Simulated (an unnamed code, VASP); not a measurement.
# Cu: VASP beside the unnamed code

INCAR

```
SYSTEM = Cu
  AGGAC = 1.0
  AGGAX = 1.0
  ALDAC = 0.0
  ALDAX = 1.0
  ALGO = Normal
  EDIFF = 1E-6
  ENCUT = 820
  GGA = B5
  GGA_COMPAT = .FALSE.
  ISIF = 2
  ISMEAR = -1
  IVDW = 13
  LASPH = .TRUE.
  LCHARG = .TRUE.
  LELF = .TRUE.
  LREAL = .FALSE.
  LVHAR = .TRUE.
  LWAVE = .FALSE.
  NBANDS = 16
  NELM = 120
  PREC = Accurate
  SIGMA = 0.05
  VDW_A1 = 0.44488865
  VDW_A2 = 4.0933009
  VDW_S6 = 1.0
  VDW_S8 = 2.34076671
```

The input KPOINTS:

```
k-points
0
G
  13 13 13
  0 0 0
```

POSCAR

```
Cu
1.0
    0.0000000000      1.7706018915      1.7706018915
    1.7706018915      0.0000000000      1.7706018915
    1.7706018915      1.7706018915      0.0000000000
Cu
1
Direct
    0.0000000000      0.0000000000      0.0000000000
```

The input input.yaml:

```yaml
crystal:
  lattice:
    - [0.0, 1.7706018915, 1.7706018915]
    - [1.7706018915, 0.0, 1.7706018915]
    - [1.7706018915, 1.7706018915, 0.0]
  atoms:
    - { symbol: Cu, position: [0.0, 0.0, 0.0] }
hamiltonian:
  xc: blyp
  pseudopotentials: { kind: paw }
  dispersion: d4
kpoints:
  mp_grid: { grid: [13, 13, 13] }
scf:
  occupations: { method: fermi_dirac, width: 0.05 }
output:
  forces: true
  stress: true
  eigenvalues: true
  write_density: true
  write_potential: true
  elf: true
  volumetric_format: npy
```

Alike in both runs: task single point; functional BLYP; dispersion D4; k mesh 13 × 13 × 13; occupations fermi-dirac, width 0.05 eV; no spin polarisation.

|  | VASP | unnamed code |
| --- | --- | --- |
| version | VASP 6.6.1 | unnamed code |
| potentials or method | VASP PAW PBE potentials, release 64 (Cu_sv_GW) | unnamed-code PAW |
| plane-wave cutoff (eV) | 820 | 420 |
| valence electrons in the cell | 19 | 19 |

The unnamed code gave:

```
gap on the k mesh at the Fermi level (eV) : none
pressure (GPa)                            : 5.1
```

Task: Estimate VASP's values.

Result: gap on the k mesh at the Fermi level (eV): none; pressure (GPa): 3.4.

VASP's potentials were made for PBE, not for BLYP. A gap of «none» marks a metal or a gap that the smearing closes.

Run times:

|  | VASP | unnamed code |
| --- | --- | --- |
| wall time | not given | 1.2 s |
| run on | 1 core | 2 threads |
| processor | AMD EPYC 7R13 (Zen 3) | Arm Neoverse V1 |
| launch command | `mpirun -np 1 vasp_std > vasp.out` | `dft run input.yaml --threads 2 --pin off --max-ram 5120MiB --backend cpu --events-out ev --progress --plain --runs-dir out` |

Each time is that of a single run on a shared host, so it is rough. A time includes anything else that the run computed. The unnamed code was a development build.
